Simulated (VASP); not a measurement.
# C in VASP: further runs

Runs on C. Level: PBEsol. Tasks: electric field gradients.

Everything below comes from runs of VASP 6.6.1. Logs are shortened: lines on timing, memory, paths and dates and some standing lists are left out, and cuts for length are marked.

### Step 1. The cell of the first run

The typed cell holds 2 atoms: a = 3.615 Å, b = 3.642 Å, c = 3.648 Å, α = 39.55°, β = 39.35°, γ = 39.56°.

### Step 2. Electric field gradients, PBEsol (equal xy, yz and zx shear strains of -1 %)

INCAR

```
ALGO = Normal ; EDIFF = 1E-8
ENCUT = 520 ; GGA = PS
GGA_COMPAT = False ; ISIF = 2
ISMEAR = -1 ; LASPH = True
LCHARG = False ; LEFG = True
LREAL = False ; LWAVE = False
NBANDS = 11 ; NELM = 120
PREC = Accurate ; SIGMA = 0.03
```

KPOINTS

```
k-points
0
Gamma
  17 17 17
```

POSCAR

```
C
1.0
    1.2077462856      0.6861261558      3.3373257010
   -1.2483064074      0.6984064192      3.3496059644
   -0.0096450408     -1.4347377376      3.3541008528
C
2
Direct
    0.1640000000      0.1640000000      0.1640000000
    0.8360000000      0.8360000000      0.8360000000
```

Potentials or basis: VASP PAW PBE potentials, release 64 (C).

Launch:

```bash
cat potpaw_PBE.64/C/POTCAR > POTCAR
mpirun -np 1 vasp_std > vasp.out
```

OUTCAR:

```text
EDIFF = 1E-8
   ENCUT = 520
   GGA = PS
   ISIF = 2
   ISMEAR = -1
   LASPH = True
   LREAL = False
   NELM = 120
   PREC = Accurate

 ion  position               nearest neighbor table
   1  0.164  0.164  0.164-   2 1.41   2 1.42   2 1.43
   2  0.836  0.836  0.836-   1 1.41   1 1.42   1 1.43

  LATTYP: Found a triclinic cell.
 ALAT       =     2.4561140935
 B/A-ratio  =     1.0043097985
 C/A-ratio  =     1.4717773585
 COS(alpha) =     0.0053139920
 COS(beta)  =     0.3285332211
 COS(gamma) =     0.5064554505

  Lattice vectors:

 A1 = (  -2.4560526930,   0.0122802634,   0.0122802634)
 A2 = (  -1.2386613666,   2.1331441568,  -0.0044948884)
 A3 = (  -1.2077462856,  -0.6861261558,  -3.3373257010)

Analysis of symmetry for initial positions (statically):
=====================================================================
 Subroutine PRICEL returns:
 Original cell was already a primitive cell.

 Routine SETGRP: Setting up the symmetry group for a
 triclinic supercell.

 Subroutine GETGRP returns: Found  2 space group operations
 (whereof  2 operations were pure point group operations)
 out of a pool of  2 trial point group operations.

The static configuration has the point symmetry S_2 .

Analysis of symmetry for dynamics (positions and initial velocities):
=====================================================================
 Subroutine PRICEL returns:
 Original cell was already a primitive cell.

 Routine SETGRP: Setting up the symmetry group for a
 triclinic supercell.

 Subroutine GETGRP returns: Found  2 space group operations
 (whereof  2 operations were pure point group operations)
 out of a pool of  2 trial point group operations.

The dynamic configuration has the point symmetry S_2 .

 Subroutine INISYM returns: Found  2 space group operations
 (whereof  2 operations are pure point group operations),
 and found     1 'primitive' translations

----------------------------------------------------------------------------------------

                                     Primitive cell

  volume of cell :      17.4836

  direct lattice vectors                    reciprocal lattice vectors
     1.207746286  0.686126156  3.337325701     0.408859662  0.237630845  0.102823804
    -1.248306407  0.698406419  3.349605964    -0.405496037  0.233538605  0.098731564
    -0.009645041 -1.434737738  3.354100853    -0.001862171 -0.469667998  0.097233701

  length of vectors
     3.614853113  3.642238396  3.648089628     0.483949766  0.478241820  0.479630992

  position of ions in fractional coordinates (direct lattice)
     0.164000000  0.164000000  0.164000000
     0.836000000  0.836000000  0.836000000

  ion indices of the primitive-cell ions
   primitive index   ion index
                 1           1
                 2           2

----------------------------------------------------------------------------------------

 KPOINTS: k-points

Automatic generation of k-mesh.
 Grid dimensions read from file:
 generate k-points for:   17   17   17

 Generating k-lattice:

  Cartesian coordinates                     Fractional coordinates (reciprocal lattice)
     0.024050568  0.013978285  0.006048459     0.058823529  0.000000000  0.000000000
    -0.023852708  0.013737565  0.005807739    -0.000000000  0.058823529  0.000000000
    -0.000109539 -0.027627529  0.005719629     0.000000000 -0.000000000  0.058823529

  Length of vectors
     0.028467633  0.028131872  0.028213588

  Shift w.r.t. Gamma in fractional coordinates (k-lattice)
     0.000000000  0.000000000  0.000000000

 Subroutine IBZKPT returns following result:
 ===========================================

 Found   2457 irreducible k-points:

 Following reciprocal coordinates:
            Coordinates               Weight
  0.000000  0.000000  0.000000      1.000000
  0.058824 -0.000000 -0.000000      2.000000
  0.117647  0.000000  0.000000      2.000000
  0.176471  0.000000  0.000000      2.000000
  0.235294  0.000000  0.000000      2.000000
  0.294118  0.000000 -0.000000      2.000000
[... 16 lines left out ...]
 -0.235294  0.058824  0.000000      2.000000
 -0.176471  0.058824 -0.000000      2.000000
 [... further k-points ...]
   k-points           NKPTS =   2457   k-points in BZ     NKDIM =   2457   number of bands    NBANDS=     11
   number of dos      NEDOS =    301   number of ions     NIONS =      2
   total plane-waves  NPLWV =  21952
   dimension x,y,z NGX =    28 NGY =   28 NGZ =   28
   dimension x,y,z NGXF=    56 NGYF=   56 NGZF=   56
   ions per type =               2
   NGX,Y,Z   is equivalent  to a cutoff of  12.88, 12.78, 12.76 a.u.
   NGXF,Y,Z  is equivalent  to a cutoff of  25.75, 25.56, 25.52 a.u.
 SYSTEM =  unknown system
   PREC   = accura    normal or accurate (medium, high low for compatibility)
   ISTART =      0    job   : 0-new  1-cont  2-samecut
   ICHARG =      2    charge: 1-file 2-atom 10-const
   ISPIN  =      1    spin polarized calculation?
   LNONCOLLINEAR =      F non collinear calculations
   LSORBIT =      F    spin-orbit coupling
   LASPH  =      T    aspherical Exc in radial PAW
   ENCUT  =  520.0 eV  38.22 Ry    6.18 a.u.   6.72  6.77  6.78*2*pi/ulx,y,z
   NELM   =    120;   NELMIN=  2; NELMDL= -5     # of ELM steps
   EDIFF  = 0.1E-07   stopping-criterion for ELM
   LREAL  =      F    real-space projection
   EDIFFG = 0.1E-06   stopping-criterion for IOM
   NSW    =      0    number of steps for IOM
   IBRION =     -1    ionic relax: 0-MD 1-quasi-New 2-CG
   NFREE  =      0    steps in history (QN), initial steepest desc. (CG)
   ISIF   =      2    stress and relaxation
   ISYM   =      2    0-nonsym 1-usesym 2-fastsym
   POTIM  = 0.5000    time-step for ionic-motion
   TEBEG  =    0.0;   TEEND  =   0.0 temperature during run
   PSTRESS=    0.0 pullay stress
   NELECT =       8.0000    total number of electrons
   NUPDOWN=      -1.0000    fix difference up-down
   EMIN   =  10.00;   EMAX   =-10.00  energy-range for DOS
   EFERMI =   0.00;   METHOD = LEGACY
   ISMEAR =    -1;   SIGMA  =   0.03  broadening in eV -4-tet -1-fermi 0-gaus
   EFERMI_NEDOS =   21; number of points for ismear=-14 and -15
   IALGO  =     38    algorithm
   IMIX   =      4    mixing-type and parameters
     AMIX     =   0.40;   BMIX     =  1.00
     AMIX_MAG =   1.60;   BMIX_MAG =  1.00
  volume/ion in A,a.u.               =       8.74        58.99
  Fermi-wavevector in a.u.,A,eV,Ry     =   1.261522  2.383930 21.652811  1.591437
  Thomas-Fermi vector in A             =   2.394976
   LORBIT       =      0    0 simple, 1 ext, 2 COOP (PROOUT), +10 PAW based schemes
   GGA     = PS    functional components
   LHFCALC =     F    Hartree Fock is set to
   AEXX    =    0.0000 exact exchange contribution
   IVDW    =     0    specifies the selected vdW correction
   LEPSILON=     F    determine dielectric tensor
   LRPA    =     F    only Hartree local field effects (RPA)
 non-spin polarized calculation
  energy-cutoff  :      520.00
  volume of cell :       17.48
 maximum number of plane-waves:       484
   NGX = 13   NGY = 13   NGZ = 13

 number of electron       8.0000000 magnetization

 Free energy of the ion-electron system (eV)
  ---------------------------------------------------
  ext. energy  EPLUGINS =         0.00000000
  ---------------------------------------------------
  free energy    TOTEN  =       -19.25903758 eV

  energy without entropy =      -19.25902941  energy(sigma->0) =      -19.25903350

 E-fermi :   4.7209     XC(G=0): -10.5899

 val. band max:        4.5952350456   @ k =   0.1176  -0.1765   0.4706
 cond. band min:       4.8365060963   @ k =   0.4706  -0.1765   0.1176
 fundamental gap:      0.2412710507
 Fermi energy:         4.7208626794

 k-point     1 :       0.0000    0.0000    0.0000
  band No.  band energies     occupation
      1     -15.0143      2.00000
      2      -1.9240      2.00000
      3       1.7386      2.00000
      4       1.7727      2.00000
      5       8.6442      0.00000
      6      12.9688      0.00000
      7      13.2244      0.00000
      8      16.2374      0.00000
      9      17.7050      0.00000
     10      27.2553      0.00000
     11      30.3789      0.00000
[... 309 lines left out ...]
 k-point    24 :      -0.1765    0.0588   -0.0000
  band No.  band energies     occupation
      1     -13.9269      2.00000
      2      -1.5071      2.00000
      3      -0.7360      2.00000
      4      -0.1068      2.00000
      5       9.9786      0.00000
      6      12.9024      0.00000
      7      13.4503      0.00000
      8      16.5193      0.00000
      9      19.8553      0.00000
     10      24.4000      0.00000
     11      28.4822      0.00000

 [... further k-points ...]
[... 5 lines left out ...]
  --------------------------------------------------------------------------------------
  -------------------------------------------------------------------------------------
  Total        0.2691608      0.2528850      0.0936152      0.5129569      0.0037463      0.0115148
  in kB       24.6656188     23.1741199      8.5788015     47.0068343      0.3433083      1.0552085
  external PRESSURE =      18.8061800 kB  Pullay stress =       0.0000000 kB

 VOLUME and BASIS-vectors are now :
 -----------------------------------------------------------------------------
  energy-cutoff  :      520.00
  volume of cell :       17.48
      direct lattice vectors                 reciprocal lattice vectors
     1.207746286  0.686126156  3.337325701     0.408859662  0.237630845  0.102823804
    -1.248306407  0.698406419  3.349605964    -0.405496037  0.233538605  0.098731564
    -0.009645041 -1.434737738  3.354100853    -0.001862171 -0.469667998  0.097233701

 POSITION                                       TOTAL-FORCE (eV/Angst)
 -----------------------------------------------------------------------------------
     -0.00823     -0.00823      1.64673        -0.154466     -0.027256      0.870351
     -0.04197     -0.04197      8.39430         0.154466      0.027256     -0.870351
 -----------------------------------------------------------------------------------
    total drift:                                0.000000     -0.000000      0.000000

  FREE ENERGIE OF THE ION-ELECTRON SYSTEM (eV)
  ---------------------------------------------------
  free  energy   TOTEN  =       -19.2590375842 eV

  energy  without entropy=      -19.2590294075  energy(sigma->0) =      -19.25903350

 Electric field gradients (V/A^2)
---------------------------------------------------------------------
 ion       V_xx      V_yy      V_zz      V_xy      V_xz      V_yz
---------------------------------------------------------------------
   1     -16.082   -15.993    32.075    -1.072     0.191     0.236
   2     -16.082   -15.993    32.075    -1.072     0.191     0.236
---------------------------------------------------------------------

 Electric field gradients after diagonalization (V/A^2)
 (convention: |V_zz| > |V_xx| > |V_yy|)
----------------------------------------------------------------------
 ion       V_xx      V_yy      V_zz     asymmetry (V_yy - V_xx)/ V_zz
----------------------------------------------------------------------
   1     -17.113   -14.964    32.077       0.067
   2     -17.113   -14.964    32.077       0.067
----------------------------------------------------------------------

           NMR quadrupolar parameters

 Cq : quadrupolar parameter    Cq=e*Q*V_zz/h
 eta: asymmetry parameters     (V_yy - V_xx)/ V_zz
 Q  : nuclear electric quadrupole moment in mb (millibarn)
----------------------------------------------------------------------
 ion       Cq(MHz)       eta       Q (mb)
----------------------------------------------------------------------
   1       0.078       0.067       1.000
   2       0.078       0.067       1.000
----------------------------------------------------------------------
```

Run time: 13 min. Hardware: 1 thread of Intel Xeon 8259CL, shared host; peak memory 0.48 GiB.

What came out:

* Free energy: -19.2590 eV
* Pressure: 1.9 GPa
* Largest force: 0.884 eV/Å
* Largest electric field gradient by atom: C +32.1 V/Å²

Forces in eV/Å, atoms in the order of the input:
```
C   -0.154 -0.027  0.870
C    0.154  0.027 -0.870
```

Stress tensor (GPa, compression positive):
```
2.47 4.70 0.11
4.70 2.32 0.03
0.11 0.03 0.86
```

Electric field gradients, principal values (V/Å²):
```
atom    least   middle  greatest (by size)
 1 C  -14.964  -17.113              32.077
 2 C  -14.964  -17.113              32.077
```

Caveat: the cell differs from its parent crystal (equal xy, yz and zx shear strains of -1 %); this functional lacks dispersion, which binds layers or chains, so the pressure and a relaxed spacing across them are unreliable; without QUAD_EFG the Cq values of the log hold for a quadrupole moment of 1 mb, not for the nuclei; the PAW data sets were made with another functional, which shifts forces and pressure a little.

### Step 3. Electric field gradients, PBEsol (8.22 Å³/atom)

This run uses another cell than the first one, of 8.22 Å³/atom.

INCAR

```
SYSTEM = C
PREC = Accurate ; ENCUT = 520
EDIFF = 1E-8 ; ISMEAR = -1
SIGMA = 0.03 ; LREAL = .FALSE.
LASPH = .TRUE. ; NELM = 60
ALGO = Normal ; ISIF = 2
LWAVE = .FALSE. ; LCHARG = .FALSE.
GGA = PS ; LEFG = .TRUE.
NBANDS = 11
```

KPOINTS

```
regular mesh
0
G
  17 17 17
  0 0 0
```

POSCAR

```
C
1.0
    1.2029575502      0.6945278654      3.2786853240
   -1.2029575502      0.6945278654      3.2786853240
    0.0000000000     -1.3890557308      3.2786853240
C
2
Direct
    0.1640000000      0.1640000000      0.1640000000
    0.8360000000      0.8360000000      0.8360000000
```

Potentials or basis: VASP PAW PBE potentials, release 64 (C).

Launch:

```bash
cat potpaw_PBE.64/C/POTCAR > POTCAR
mpirun -np 1 vasp_std > vasp.out
```

OUTCAR:

```text
SYSTEM = C
   PREC = Accurate
   ENCUT = 520
   EDIFF = 1E-8
   ISMEAR = -1
   LREAL = .FALSE.
   LASPH = .TRUE.
   NELM = 60
   ISIF = 2
   GGA = PS

 ion  position               nearest neighbor table
   1  0.164  0.164  0.164-   2 1.39   2 1.39   2 1.39
   2  0.836  0.836  0.836-   1 1.39   1 1.39   1 1.39

  LATTYP: Found a trigonal (rhomboedric) cell.
 ALAT       =     3.5607939111
 COS(alpha) =     0.7717362630

  Lattice vectors:

 A1 = (   1.2029575502,   0.6945278654,   3.2786853240)
 A2 = (  -1.2029575502,   0.6945278654,   3.2786853240)
 A3 = (   0.0000000000,  -1.3890557308,   3.2786853240)

Analysis of symmetry for initial positions (statically):
=====================================================================
 Subroutine PRICEL returns:
 Original cell was already a primitive cell.

 Routine SETGRP: Setting up the symmetry group for a
 trigonal (rhombohedral) supercell.

 Subroutine GETGRP returns: Found 12 space group operations
 (whereof 12 operations were pure point group operations)
 out of a pool of 12 trial point group operations.
[... 523 lines left out ...]
    -1.202957550  0.694527865  3.278685324    -0.415642264  0.239971173  0.101666766
     0.000000000 -1.389055731  3.278685324     0.000000000 -0.479942346  0.101666766

 POSITION                                       TOTAL-FORCE (eV/Angst)
 -----------------------------------------------------------------------------------
      0.00000      0.00000      1.61311         0.000000     -0.000000      0.831061
      0.00000      0.00000      8.22294         0.000000      0.000000     -0.831061
 -----------------------------------------------------------------------------------
    total drift:                                0.000000     -0.000000      0.000000

  FREE ENERGIE OF THE ION-ELECTRON SYSTEM (eV)
  ---------------------------------------------------
  free  energy   TOTEN  =       -19.1870218168 eV

  energy  without entropy=      -19.1870176577  energy(sigma->0) =      -19.18701974

 Electric field gradients (V/A^2)
---------------------------------------------------------------------
 ion       V_xx      V_yy      V_zz      V_xy      V_xz      V_yz
---------------------------------------------------------------------
   1     -17.747   -17.747    35.495    -0.000     0.000    -0.000
   2     -17.747   -17.747    35.495    -0.000     0.000    -0.000
---------------------------------------------------------------------

 Electric field gradients after diagonalization (V/A^2)
 (convention: |V_zz| > |V_xx| > |V_yy|)
----------------------------------------------------------------------
 ion       V_xx      V_yy      V_zz     asymmetry (V_yy - V_xx)/ V_zz
----------------------------------------------------------------------
   1     -17.747   -17.747    35.495       0.000
   2     -17.747   -17.747    35.495       0.000
----------------------------------------------------------------------

           NMR quadrupolar parameters

 Cq : quadrupolar parameter    Cq=e*Q*V_zz/h
 eta: asymmetry parameters     (V_yy - V_xx)/ V_zz
 Q  : nuclear electric quadrupole moment in mb (millibarn)
----------------------------------------------------------------------
 ion       Cq(MHz)       eta       Q (mb)
----------------------------------------------------------------------
   1       0.086       0.000       1.000
   2       0.086       0.000       1.000
----------------------------------------------------------------------
```

It took 85 s on 1 thread of AMD EPYC 9R45 (Zen 5), shared host; peak memory 0.17 GiB.

What came out:

```yaml
Free_energy: -19.1870 eV
Pressure: 21.6 GPa
Largest_force: 0.831 eV/Å
Largest_electric_field_gradient_by_atom: C +35.5 V/Å²
```

Forces on the atoms (eV/Å):
```
C    0.000  0.000  0.831
C    0.000  0.000 -0.831
```

Electric field gradients, principal values (V/Å²):
```csv
atom,least,middle,greatest (by size)
1 C,-17.747,-17.747,35.495
2 C,-17.747,-17.747,35.495
```

Caveat: the stress differs along the axes, from 2 to 32 GPa; this functional lacks dispersion, which binds layers or chains, so the pressure and a relaxed spacing across them are unreliable; without QUAD_EFG the Cq values of the log hold for a quadrupole moment of 1 mb, not for the nuclei; the PAW data sets were made with another functional, which shifts forces and pressure a little.

(Continued in part 2 of 2.)
